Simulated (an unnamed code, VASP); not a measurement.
Cu in VASP and in the unnamed code

Contents of INCAR:

```
ALGO = Fast ; EDIFF = 1E-7
ENCUT = 520 ; GGA = PE
ISIF = 2 ; ISMEAR = 0
LASPH = True ; LCHARG = False
LREAL = False ; LWAVE = False
NBANDS = 18 ; NELM = 80
PREC = Accurate ; SIGMA = 0.15
```

KPOINTS

```
k-points
0
Gamma
  20 20 20
```

The input POSCAR:

```
Cu
1.0
    1.2462243765     -3.8962085734      0.0000000000
    1.2462243765      3.8962085734      0.0000000000
    0.0000000000      0.0000000000      2.4302086801
Cu
2
Direct
    0.1340351705      0.8659648295      0.2500000000
    0.8659648295      0.1340351705      0.7500000000
```

Input for the unnamed code:

```yaml
crystal:
  lattice:
    - [1.2462243765, -3.8962085734, 0.0]
    - [1.2462243765, 3.8962085734, 0.0]
    - [0.0, 0.0, 2.4302086801]
  atoms:
    - { symbol: Cu, position: [0.1340351705, 0.8659648295, 0.25] }
    - { symbol: Cu, position: [0.8659648295, 0.1340351705, 0.75] }
basis:
  ecutwfc: 520.0
kpoints:
  mp_grid: { grid: [20, 20, 20] }
hamiltonian:
  xc: pbe
  pseudopotentials: { kind: paw, paw: { folder: soft_1 } }
scf:
  occupations: { method: gaussian, width: 0.15 }
output:
  forces: true
  stress: true
  eigenvalues: true
```

Change from the starting cell: volume 11.800 Å^3 an atom, stretch along a over the lengths across it, relative to the relaxed cell 1.0409.

Alike in both runs: task single point; functional PBE; k mesh 20 × 20 × 20; occupations gaussian, width 0.15 eV; no spin polarisation.

```csv
,VASP,unnamed code
version,VASP 6.6.1,unnamed code
potentials or method,"VASP PAW PBE potentials, release 64 (Cu)","scalar-relativistic, plane waves, PAW"
plane-wave cutoff (eV),520,520
valence electrons in the cell,22,38
```

The unnamed code gave:

| Quantity | Value |
| --- | --- |
| gap on the k mesh at the Fermi level (eV) | none |
| pressure (GPa) | 10.1 |
| traceless stress, the component that is largest in VASP (GPa) | -7.71 |
| rms of the force components (eV/Å) | 0.032 |

Question: Which values does VASP return?

Answer: gap on the k mesh at the Fermi level (eV): none; pressure (GPa): 10.8; traceless stress, the component that is largest in VASP (GPa): -7.83; rms of the force components (eV/Å): 0.030.

Atom by atom the forces differ by 0.002 eV/Å (rms over components). A gap of «none» marks a metal or a gap that the smearing closes. VASP's potentials hold 22 valence electrons a cell and the unnamed code's 38, so a difference there can come from the potentials and not from the codes.

How long it took:

- unnamed code: 25 s of wall time on 2 threads of an Arm Neoverse V1, started by `dft run input.yaml --threads 2 --pin off --max-ram 4096MiB --backend cpu --events-out ev --progress --plain --runs-dir out`.

Each time is that of a single run on a host shared with other jobs, which can slow it. A run may also have computed things that aren't shown. The unnamed code was a development build.
